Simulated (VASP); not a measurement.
Wanted: the native input for a VASP 6.6.1 run.

```
Task                   : relaxation of shape and atoms at fixed volume
Functional             : LDA
Potentials or basis    : VASP PAW LDA potentials, release 64 (Ac, Ni, Ge_d)
Cutoff                 : 600 eV
k mesh                 : 6 × 6 × 4
Occupations            : gaussian, width 0.05 eV
Spin                   : collinear spin
Starting moments       : [0.0, 0.05, 0.0] μB
Dipole correction      : no
Further INCAR settings : ALGO = Normal; EDIFF = 1e-06; IBRION = 2; EDIFFG = -0.04; NSW = 60; ISIF = 4
```

The structure of AcNiGe lies in POSCAR:

```
AcNiGe
1.0
    4.3474501519      0.0000000000      0.0000000000
   -2.1737250759      3.7650022733      0.0000000000
    0.0000000000      0.0000000000      4.6820168780
Ac Ni Ge
1 1 1
Direct
    0.0000000000      0.0000000000      0.0000000000
    0.6666666667      0.3333333333      0.5000000000
    0.3333333333      0.6666666667      0.5000000000
```

One way to write it, as run:

INCAR

```
SYSTEM = AcNiGe
PREC = Accurate
ENCUT = 600
EDIFF = 1E-6
ISMEAR = 0
SIGMA = 0.05
LREAL = .False.
LASPH = .True.
NELM = 150
ALGO = Normal
ISIF = 4
LWAVE = .False.
LCHARG = .False.
ISPIN = 2
MAGMOM = 0 0.05 0
LORBIT = 11
LMAXMIX = 6
GGA = CA
IBRION = 2
NSW = 60
EDIFFG = -0.04
```

KPOINTS

```
regular mesh
0
Gamma
  6 6 4
  0 0 0
```

Potentials or basis: VASP PAW LDA potentials, release 64 (Ac, Ni, Ge_d).

Command:

```bash
$ cat potpaw_LDA.64/Ac/POTCAR potpaw_LDA.64/Ni/POTCAR potpaw_LDA.64/Ge_d/POTCAR > POTCAR
$ mpirun -np 1 vasp_std > vasp.out
```

It gave:

```
Energy gained by relaxing                             : 0.8 meV/atom
Ionic steps                                           : 3
Pressure after relaxing                               : -11.1 GPa
Net moment                                            : 0.00 μB per cell
Valence electrons inside the program's atomic spheres : Ac 8.20; Ni 9.17; Ge 12.34
```

It took 100 s on 1 thread of Intel(R) Xeon(R) Platinum 8488C (Sapphire Rapids) (shared host), peak memory 0.27 GiB.
